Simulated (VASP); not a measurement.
# WSeS in VASP: single point with PBEsol+D3(BJ)

Aim: the single point of WSeS with PBEsol+D3(BJ).

All numbers are computed with VASP 6.6.1; they aren't measurements. Logs are shortened: lines on timing, memory, paths and dates and some standing lists are left out, and cuts for length are marked.

## Step 1: The cell of the first run

The cell holds a slab with vacuum, 3 atoms: a = 3.153 Å, b = 3.153 Å, c = 24.540 Å, α = 90.00°, β = 90.00°, γ = 120.00°.

## Step 2: Single point, PBEsol+D3(BJ)

The input, INCAR:

```
SYSTEM = WSeS
PREC = Accurate
ENCUT = 400
EDIFF = 1E-6
ISMEAR = 0
SIGMA = 0.04
LREAL = .FALSE.
LASPH = .TRUE.
NELM = 120
ALGO = Normal
ISIF = 2
LWAVE = .FALSE.
LCHARG = .TRUE.
LDIPOL = .TRUE.
IDIPOL = 3
DIPOL = 0.5 0.5 0.625
GGA = PS
IVDW = 12
LELF = .TRUE.
LVHAR = .TRUE.
LVACPOTAV = .TRUE.
NBANDS = 20
GGA_COMPAT = .FALSE.
NELMDL = -8
```

The input, KPOINTS:

```
regular mesh
0
G
  12 12 1
  0 0 0
```

The input, POSCAR:

```
WSeS
1.0
    3.1525916667      0.0000000000      0.0000000000
   -1.5762958334      2.7302244712      0.0000000000
    0.0000000000      0.0000000000     24.5400000000
Se W S
1 1 1
Direct
    0.0000000000      0.0000000000      0.5569043565
    0.3333333333      0.6666666667      0.6269725894
    0.0000000000      0.0000000000      0.6901824866
```

Potentials or basis: VASP PAW PBE potentials, release 64 (Se, W_sv, S).

Launch:

```console
$ cat potpaw_PBE.64/Se/POTCAR potpaw_PBE.64/W_sv/POTCAR potpaw_PBE.64/S/POTCAR > POTCAR
$ mpirun -np 1 vasp_std > vasp.out
```

OUTCAR:

```text
SYSTEM = WSeS
   PREC = Accurate
   ENCUT = 400
   EDIFF = 1E-6
   ISMEAR = 0
   LREAL = .FALSE.
   LASPH = .TRUE.
   NELM = 120
   ISIF = 2
   GGA = PS
   IVDW = 12
   NELMDL = -8
 IVDW          = 12

 ion  position               nearest neighbor table
   1  0.000  0.000  0.557-   2 2.50   2 2.50   2 2.50
   2  0.333  0.667  0.627-   3 2.39   3 2.39   3 2.39   1 2.50   1 2.50   1 2.50
   3  0.000  0.000  0.690-   2 2.39   2 2.39   2 2.39

  LATTYP: Found a hexagonal cell.
 ALAT       =     3.1525916667
 C/A-ratio  =     7.7840718350

  Lattice vectors:

 A1 = (   3.1525916667,   0.0000000000,   0.0000000000)
 A2 = (  -1.5762958334,   2.7302244712,   0.0000000000)
 A3 = (   0.0000000000,   0.0000000000,  24.5400000000)

Analysis of symmetry for initial positions (statically):
=====================================================================
 Subroutine PRICEL returns:
 Original cell was already a primitive cell.

 Routine SETGRP: Setting up the symmetry group for a
 hexagonal supercell.

 Subroutine GETGRP returns: Found  6 space group operations
 (whereof  6 operations were pure point group operations)
 out of a pool of 24 trial point group operations.

The static configuration has the point symmetry C_3v.

Analysis of symmetry for dynamics (positions and initial velocities):
=====================================================================
 Subroutine PRICEL returns:
 Original cell was already a primitive cell.

 Routine SETGRP: Setting up the symmetry group for a
 hexagonal supercell.

 Subroutine GETGRP returns: Found  6 space group operations
 (whereof  6 operations were pure point group operations)
 out of a pool of 24 trial point group operations.

The dynamic configuration has the point symmetry C_3v.

 Subroutine INISYM returns: Found  6 space group operations
 (whereof  6 operations are pure point group operations),
 and found     1 'primitive' translations

----------------------------------------------------------------------------------------

                                     Primitive cell

  volume of cell :     211.2227

  direct lattice vectors                    reciprocal lattice vectors
     3.152591667  0.000000000  0.000000000     0.317199341  0.183135125  0.000000000
    -1.576295833  2.730224471  0.000000000     0.000000000  0.366270250  0.000000000
     0.000000000  0.000000000 24.540000000     0.000000000  0.000000000  0.040749796

  length of vectors
     3.152591667  3.152591667 24.540000000     0.366270250  0.366270250  0.040749796

  position of ions in fractional coordinates (direct lattice)
     0.000000000  0.000000000  0.556904356
     0.333333333  0.666666667  0.626972589
     0.000000000  0.000000000  0.690182487

  ion indices of the primitive-cell ions
   primitive index   ion index
                 1           1
                 2           2
                 3           3

----------------------------------------------------------------------------------------

 KPOINTS: regular mesh

Automatic generation of k-mesh.
 Grid dimensions read from file:
 generate k-points for:   12   12    1

 Generating k-lattice:

  Cartesian coordinates                     Fractional coordinates (reciprocal lattice)
     0.026433278  0.015261260  0.000000000     0.083333333  0.000000000  0.000000000
     0.000000000  0.030522521  0.000000000     0.000000000  0.083333333  0.000000000
     0.000000000  0.000000000  0.040749796     0.000000000  0.000000000  1.000000000

  Length of vectors
     0.030522521  0.030522521  0.040749796

  Shift w.r.t. Gamma in fractional coordinates (k-lattice)
     0.000000000  0.000000000  0.000000000

 Subroutine IBZKPT returns following result:
 ===========================================

 Found     19 irreducible k-points:

 Following reciprocal coordinates:
            Coordinates               Weight
  0.000000  0.000000  0.000000      1.000000
  0.083333  0.000000  0.000000      6.000000
  0.166667  0.000000  0.000000      6.000000
  0.250000  0.000000  0.000000      6.000000
  0.333333  0.000000  0.000000      6.000000
  0.416667  0.000000  0.000000      6.000000
[... 11 lines left out ...]
  0.333333  0.250000  0.000000     12.000000
  0.333333  0.333333  0.000000      2.000000
   k-points           NKPTS =     19   k-points in BZ     NKDIM =     19   number of bands    NBANDS=     20
   number of dos      NEDOS =    301   number of ions     NIONS =      3
   total plane-waves  NPLWV =  92160
   dimension x,y,z NGX =    24 NGY =   24 NGZ =  160
   dimension x,y,z NGXF=    48 NGYF=   48 NGZF=  320
   ions per type =               1   1   1
   NGX,Y,Z   is equivalent  to a cutoff of  12.66, 12.66, 10.84 a.u.
   NGXF,Y,Z  is equivalent  to a cutoff of  25.31, 25.31, 21.68 a.u.
 SYSTEM =  WSeS
   PREC   = accura    normal or accurate (medium, high low for compatibility)
   ISTART =      0    job   : 0-new  1-cont  2-samecut
   ICHARG =      2    charge: 1-file 2-atom 10-const
   ISPIN  =      1    spin polarized calculation?
   LNONCOLLINEAR =      F non collinear calculations
   LSORBIT =      F    spin-orbit coupling
   LASPH  =      T    aspherical Exc in radial PAW
   ENCUT  =  400.0 eV  29.40 Ry    5.42 a.u.   5.14  5.14 40.02*2*pi/ulx,y,z
   NELM   =    120;   NELMIN=  2; NELMDL= -8     # of ELM steps
   EDIFF  = 0.1E-05   stopping-criterion for ELM
   LREAL  =      F    real-space projection
   EDIFFG = 0.1E-04   stopping-criterion for IOM
   NSW    =      0    number of steps for IOM
   IBRION =     -1    ionic relax: 0-MD 1-quasi-New 2-CG
   NFREE  =      0    steps in history (QN), initial steepest desc. (CG)
   ISIF   =      2    stress and relaxation
   ISYM   =      2    0-nonsym 1-usesym 2-fastsym
   POTIM  = 0.5000    time-step for ionic-motion
   TEBEG  =    0.0;   TEEND  =   0.0 temperature during run
   PSTRESS=    0.0 pullay stress
   NELECT =      26.0000    total number of electrons
   NUPDOWN=      -1.0000    fix difference up-down
   EMIN   =  10.00;   EMAX   =-10.00  energy-range for DOS
   EFERMI =   0.00;   METHOD = LEGACY
   ISMEAR =     0;   SIGMA  =   0.04  broadening in eV -4-tet -1-fermi 0-gaus
   EFERMI_NEDOS =   21; number of points for ismear=-14 and -15
   IALGO  =     38    algorithm
   IMIX   =      4    mixing-type and parameters
     AMIX     =   0.40;   BMIX     =  1.00
     AMIX_MAG =   1.60;   BMIX_MAG =  1.00
  volume/ion in A,a.u.               =      70.41       475.13
  Fermi-wavevector in a.u.,A,eV,Ry     =   0.814365  1.538927  9.023251  0.663190
  Thomas-Fermi vector in A             =   1.924259
   LORBIT       =      0    0 simple, 1 ext, 2 COOP (PROOUT), +10 PAW based schemes
   GGA     = PS    functional components
   LHFCALC =     F    Hartree Fock is set to
   AEXX    =    0.0000 exact exchange contribution
   IVDW    =    12    specifies the selected vdW correction
   LEPSILON=     F    determine dielectric tensor
   LRPA    =     F    only Hartree local field effects (RPA)
 non-spin polarized calculation
 Gauss-broadening in eV      SIGMA  =   0.04
  energy-cutoff  :      400.00
  volume of cell :      211.22
 maximum number of plane-waves:      3862
 NGX is ok and might be reduce to    24
   NGX = 11   NGY = 11   NGZ = 81

 dipolmoment           0.000000      0.000000     -0.000019 electrons x Angstroem

 number of electron      25.9999997 magnetization

 dipolmoment           0.000000      0.000000      0.032731 electrons x Angstroem

 Free energy of the ion-electron system (eV)
  ---------------------------------------------------
  ext. energy  EPLUGINS =         0.00000000
  ---------------------------------------------------
  free energy    TOTEN  =       -24.18159454 eV

  energy without entropy =      -24.18159454  energy(sigma->0) =      -24.18159454

 E-fermi :  -1.9344     XC(G=0):  -3.3082

 val. band max:       -2.2584740356   @ k =   0.3333   0.3333   0.0000
 cond. band min:      -0.5032257928   @ k =   0.1667   0.1667   0.0000
 fundamental gap:      1.7552482428
 Fermi energy:        -1.9343922938

 k-point     1 :       0.0000    0.0000    0.0000
  band No.  band energies     occupation
      1     -76.0797      2.00000
      2     -40.3993      2.00000
      3     -40.1609      2.00000
      4     -40.1609      2.00000
      5     -17.3735      2.00000
      6     -15.7893      2.00000
[... 12 lines left out ...]
     19       3.0633      0.00000
     20       3.1480      0.00000

 k-point     2 :       0.0833    0.0000    0.0000
  band No.  band energies     occupation
      1     -76.0784      2.00000
      2     -40.3945      2.00000
      3     -40.1864      2.00000
      4     -40.1668      2.00000
      5     -17.2516      2.00000
      6     -15.7322      2.00000
[... 12 lines left out ...]
     19       3.2761      0.00000
     20       3.3119      0.00000

 k-point     3 :       0.1667    0.0000    0.0000
  band No.  band energies     occupation
      1     -76.0748      2.00000
      2     -40.3816      2.00000
      3     -40.2553      2.00000
      4     -40.1828      2.00000
      5     -16.9017      2.00000
      6     -15.5691      2.00000
[... 12 lines left out ...]
     19       3.6973      0.00000
     20       3.7564      0.00000

 k-point     4 :       0.2500    0.0000    0.0000
  band No.  band energies     occupation
      1     -76.0700      2.00000
      2     -40.3638      2.00000
      3     -40.3482      2.00000
      4     -40.2047      2.00000
      5     -16.3731      2.00000
      6     -15.3271      2.00000
[... 314 lines left out ...]
 k-point    18 :       0.3333    0.2500    0.0000
  band No.  band energies     occupation
      1     -76.0585      2.00000
      2     -40.4661      2.00000
      3     -40.3557      2.00000
      4     -40.3216      2.00000
      5     -14.7561      2.00000
      6     -14.5641      2.00000
[... 12 lines left out ...]
     19       5.3967      0.00000
     20       6.6617      0.00000

 k-point    19 :       0.3333    0.3333    0.0000
  band No.  band energies     occupation
      1     -76.0578      2.00000
      2     -40.4363      2.00000
      3     -40.4010      2.00000
      4     -40.3192      2.00000
      5     -14.6573      2.00000
      6     -14.4945      2.00000
[... 12 lines left out ...]
     19       4.8177      0.00000
     20       6.9265      0.00000

------------------------ aborting loop because EDIFF is reached ----------------------------------------

 Edisp (eV)   -0.83175

 E8    (eV) :    -0.5709

  FORCE on cell =-STRESS in cart. coord.  units (eV):
  Direction    XX          YY          ZZ          XY          YZ          ZX
  --------------------------------------------------------------------------------------
  -------------------------------------------------------------------------------------
  Total       1.02007     1.02007     0.27427    -0.00000     0.00000     0.00000
  in kB       7.73747     7.73747     2.08038    -0.00000     0.00000     0.00000
  external pressure =        5.85 kB  Pullay stress =        0.00 kB

 VOLUME and BASIS-vectors are now :
 -----------------------------------------------------------------------------
  energy-cutoff  :      400.00
  volume of cell :      211.22
      direct lattice vectors                 reciprocal lattice vectors
     3.152591667  0.000000000  0.000000000     0.317199341  0.183135125  0.000000000
    -1.576295833  2.730224471  0.000000000     0.000000000  0.366270250  0.000000000
     0.000000000  0.000000000 24.540000000     0.000000000  0.000000000  0.040749796

 POSITION                                       TOTAL-FORCE (eV/Angst)
 -----------------------------------------------------------------------------------
      0.00000      0.00000     13.66643         0.000000      0.000000     -0.149582
     -0.00000      1.82015     15.38591        -0.000000     -0.000000      0.119058
      0.00000      0.00000     16.93708         0.000000     -0.000000      0.030523
 -----------------------------------------------------------------------------------
    total drift:                                0.000000     -0.000000      0.000194

  FREE ENERGIE OF THE ION-ELECTRON SYSTEM (eV)
  ---------------------------------------------------
  free  energy   TOTEN  =       -25.0133469302 eV

  energy  without entropy=      -25.0133469302  energy(sigma->0) =      -25.01334693

 vacuum level on the upper side and lower side of the slab         3.474         2.786
```

Run time: 2.2 min. Hardware: 1 thread of Intel Xeon Platinum 8259CL at 2.50GHz (Skylake/Cascade Lake), shared host; peak memory 0.32 GiB.

What came out:

- Free energy: -25.0133 eV
- Largest force: 0.150 eV/Å
- Band gap on the k mesh: 1.76 eV (least direct gap 2.07 eV)
- Dispersion energy per atom: -0.277 eV

Forces on the atoms (eV/Å):
```
Se   0.000  0.000 -0.150
W    0.000  0.000  0.119
S    0.000  0.000  0.031
```

Caveat: the PAW data sets were made with another functional, which shifts forces and pressure a little; spin-orbit coupling is left out, which moves the levels of the heavy elements.
